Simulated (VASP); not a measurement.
# InSb (F-43m) in VASP: a series of runs, part 2 of 2

VASP 6.6.1.

**4. Single point, r2SCAN**

Input file POSCAR:

```
InSb
1.0
    0.0000000000      3.2775773710      3.2775773710
    3.2775773710      0.0000000000      3.2775773710
    3.2775773710      3.2775773710      0.0000000000
In Sb
1 1
Direct
    0.0000000000      0.0000000000      0.0000000000
    0.7500000000      0.7500000000      0.7500000000
```

Input file INCAR.step1:

```
PREC = Accurate
ENCUT = 520
ISMEAR = 0
SIGMA = 0.1
LREAL = F
LASPH = T
NELM = 60
NBANDS = 16
GGA = PE
ALGO = Normal
EDIFF = 1E-4
LWAVE = T
LCHARG = F
```

Input file INCAR.step2:

```
PREC = Accurate
ENCUT = 520
EDIFF = 1E-6
ISMEAR = 0
SIGMA = 0.1
LREAL = F
LASPH = T
NELM = 60
ALGO = Normal
ISIF = 2
LWAVE = F
LCHARG = F
METAGGA = R2SCAN
LMIXTAU = T
NBANDS = 16
ISTART = 1
```

Input file KPOINTS:

```
regular mesh
0
Gamma
  12 12 12
```

Run with:

```bash
$ cat potpaw_PBE.64/In_d/POTCAR potpaw_PBE.64/Sb/POTCAR > POTCAR
$ cp INCAR.step1 INCAR
$ mpirun -np 1 vasp_std > vasp.out
$ cp INCAR.step2 INCAR
$ mpirun -np 1 vasp_std > vasp.out
```

Wall time 100 s (1 thread of Intel Xeon 6975P-C (Granite Rapids), shared host); peak memory 0.27 GiB.

It converged, with:

- Free energy: -48.7687 eV
- Pressure: 0.0 GPa
- Band gap on the k mesh: 0.02 eV

Levels at points of the mesh, in eV from the valence-band top:
| k point | band 7 | band 8 | band 9 | band 10 | band 11 | band 12 |
| --- | --- | --- | --- | --- | --- | --- |
| (0.00, 0.00, 0.00) | 0.00 | 0.00 | 0.00 | 0.02 | 3.22 | 3.22 |
| (0.50, 0.00, 0.00) | -5.61 | -0.99 | -0.99 | 0.77 | 4.10 | 4.10 |
| (0.50, 0.50, 0.00) | -5.92 | -2.24 | -2.24 | 1.57 | 1.63 | 8.52 |

Caveat: the smearing spreads over this small gap; semilocal functionals underestimate gaps, and a narrow one can read as zero; the PAW data sets were made with another functional, which shifts forces and pressure a little; spin-orbit coupling is left out, which moves the levels of the heavy elements.

**5. Single point, PBE**

Input file INCAR:

```
PREC = Accurate
ENCUT = 500
EDIFF = 1E-6
ISMEAR = 0
SIGMA = 0.1
LREAL = F
LASPH = T
NELM = 120
ALGO = Normal
ISIF = 2
LWAVE = F
LCHARG = F
GGA = PE
NBANDS = 16
GGA_COMPAT = F
```

Input file KPOINTS:

```
Automatic mesh
0
Gamma
  9 9 9
```

Input file POSCAR:

```
InSb
1.0
    4.6351943566      0.0000000000      0.0000000000
   -2.3175971783      4.0141960643      0.0000000000
    2.3175971783     -1.3380653548      3.7846203441
In Sb
1 1
Direct
    0.0000000000      0.0000000000      0.0000000000
    0.7500000000      0.2500000000      0.7500000000
```

Run with:

```bash
$ cat potpaw_PBE.64/In_d/POTCAR potpaw_PBE.64/Sb/POTCAR > POTCAR
$ mpirun -np 1 vasp_std > vasp.out
```

Wall time 67 s (1 thread of Intel Xeon (Emerald Rapids), shared host); peak memory 0.22 GiB.

It converged, with:

| Property | Result |
| --- | --- |
| Free energy | -6.9397 eV |
| Pressure | 1.4 GPa |
| Band gap on the k mesh | zero (filled and empty bands touch) |

Levels at points of the mesh, in eV from the Fermi level:
| k point | band 6 | band 7 | band 8 | band 9 | band 10 | band 11 | band 12 | band 13 |
| --- | --- | --- | --- | --- | --- | --- | --- | --- |
| (0.00, 0.00, 0.00) | -10.53 | -0.42 | -0.03 | -0.03 | -0.03 | 2.93 | 2.93 | 2.93 |

Caveat: semilocal functionals underestimate gaps, and a narrow one can read as zero; spin-orbit coupling is left out, which moves the levels of the heavy elements.

**6. Single point, r2SCAN**

POSCAR is that of step 5.

Input file INCAR.step1:

```
SYSTEM = InSb
PREC = Accurate
ENCUT = 550
ISMEAR = 0
SIGMA = 0.1
LREAL = .FALSE.
LASPH = .TRUE.
NELM = 120
NBANDS = 16
GGA = PE
ALGO = Normal
EDIFF = 1E-5
LWAVE = .TRUE.
LCHARG = .FALSE.
GGA_COMPAT = .FALSE.
```

Input file INCAR.step2:

```
SYSTEM = InSb
PREC = Accurate
ENCUT = 550
EDIFF = 1E-6
ISMEAR = 0
SIGMA = 0.1
LREAL = .FALSE.
LASPH = .TRUE.
NELM = 120
ALGO = Normal
ISIF = 2
LWAVE = .FALSE.
LCHARG = .TRUE.
METAGGA = R2SCAN
LMIXTAU = .TRUE.
LELF = .TRUE.
LVHAR = .TRUE.
NBANDS = 16
ISTART = 1
GGA_COMPAT = .FALSE.
```

Input file KPOINTS:

```
Automatic mesh
0
G
  9 9 9
  0 0 0
```

Potentials or basis: VASP PAW PBE potentials, release 64 (In_d, Sb).

Run with:

```bash
$ cat potpaw_PBE.64/In_d/POTCAR potpaw_PBE.64/Sb/POTCAR > POTCAR
$ cp INCAR.step1 INCAR
$ mpirun -np 1 vasp_std > vasp.out
$ cp INCAR.step2 INCAR
$ mpirun -np 1 vasp_std > vasp.out
```

Wall time 3.4 min (1 thread of AMD EPYC (Zen 4), shared host); peak memory 0.21 GiB.

Results (log left out):

| Quantity | Value |
| --- | --- |
| Free energy | -48.7671 eV |
| Pressure | 0.0 GPa |
| Band gap on the k mesh | 0.02 eV |

Levels at points of the mesh, in eV from the valence-band top:
| k point | band 6 | band 7 | band 8 | band 9 | band 10 | band 11 | band 12 | band 13 |
| --- | --- | --- | --- | --- | --- | --- | --- | --- |
| (0.00, 0.00, 0.00) | -10.90 | 0.00 | 0.00 | 0.00 | 0.02 | 3.22 | 3.22 | 3.22 |

Caveat: the smearing spreads over this small gap; semilocal functionals underestimate gaps, and a narrow one can read as zero; the PAW data sets were made with another functional, which shifts forces and pressure a little; spin-orbit coupling is left out, which moves the levels of the heavy elements.

**7. Summary**

| level | cell | k mesh | cutoff (eV) | smearing | gap on the mesh (eV) | pressure (GPa) |
| --- | --- | --- | --- | --- | --- | --- |
| r2SCAN | a = 4.635 Å, angles 120.0, 60.0, 120.0°, 2 atoms, atomic positions A | 9 × 9 × 9 | 520 | gaussian 0.1 eV | 0.02 | 0.0 |
| r2SCAN | a = 4.635 Å, angles 60.0°, 2 atoms, atomic positions B | 10 × 10 × 10 | 520 | gaussian 0.01 eV | 0.02 | 0.0 |
| r2SCAN | a = 4.635 Å, angles 60.0°, 2 atoms, atomic positions B | 12 × 12 × 12 | 520 | gaussian 0.1 eV | 0.02 | 0.0 |
| PBE | a = 4.635 Å, angles 120.0, 60.0, 120.0°, 2 atoms, atomic positions A | 9 × 9 × 9 | 500 | gaussian 0.1 eV | none | 1.4 |
| r2SCAN | a = 4.635 Å, angles 120.0, 60.0, 120.0°, 2 atoms, atomic positions A | 9 × 9 × 9 | 550 | gaussian 0.1 eV | 0.02 | 0.0 |

Alike in all rows: task single point; potentials or basis VASP PAW PBE potentials, release 64 (In_d, Sb); no spin polarisation.

On the cell as given the gap runs from zero (PBE) to 0.02 eV (r2SCAN). The pressure there spans 0.0 GPa (r2SCAN) to 1.4 GPa (PBE); a positive pressure means that this level wants a larger cell, a negative one a smaller.

Caveats: semilocal functionals underestimate gaps, and a narrow one can read as zero; spin-orbit coupling is left out, which moves the levels of the heavy elements; the PAW data sets were made with another functional, which shifts forces and pressure a little (at least some runs); the smearing spreads over this small gap (at least some runs).

Total energies depend on the potentials used, so only differences within one code and one set of settings carry meaning.

**8. Comparison with measurements**

Step 2. Against the measured gap of InSb, 0.24 eV (quoted in “Electronic Structure and Epitaxy of CdTe Shells on InSb Nanowires”, 2021, arxiv:2111.05126), the calculated 0.02 eV is off by -0.22 eV. Spin-orbit coupling on In, Sb is left out. The value is that of r2SCAN, without temperature or zero-point motion.

Step 3. Against the measured gap of InSb, 0.24 eV (quoted in “Electronic Structure and Epitaxy of CdTe Shells on InSb Nanowires”, 2021, arxiv:2111.05126), the calculated 0.02 eV is off by -0.22 eV. Spin-orbit coupling on In, Sb is left out. The value is that of r2SCAN, without temperature or zero-point motion.

Step 4. Against the measured gap of InSb, 0.24 eV (quoted in “Electronic Structure and Epitaxy of CdTe Shells on InSb Nanowires”, 2021, arxiv:2111.05126), the calculated 0.02 eV is off by -0.22 eV. Spin-orbit coupling on In, Sb is left out. The value is that of r2SCAN, without temperature or zero-point motion.

Step 6. Against the measured gap of InSb, 0.24 eV (quoted in “Electronic Structure and Epitaxy of CdTe Shells on InSb Nanowires”, 2021, arxiv:2111.05126), the calculated 0.02 eV is off by -0.22 eV. Spin-orbit coupling on In, Sb is left out. The value is that of r2SCAN, without temperature or zero-point motion.
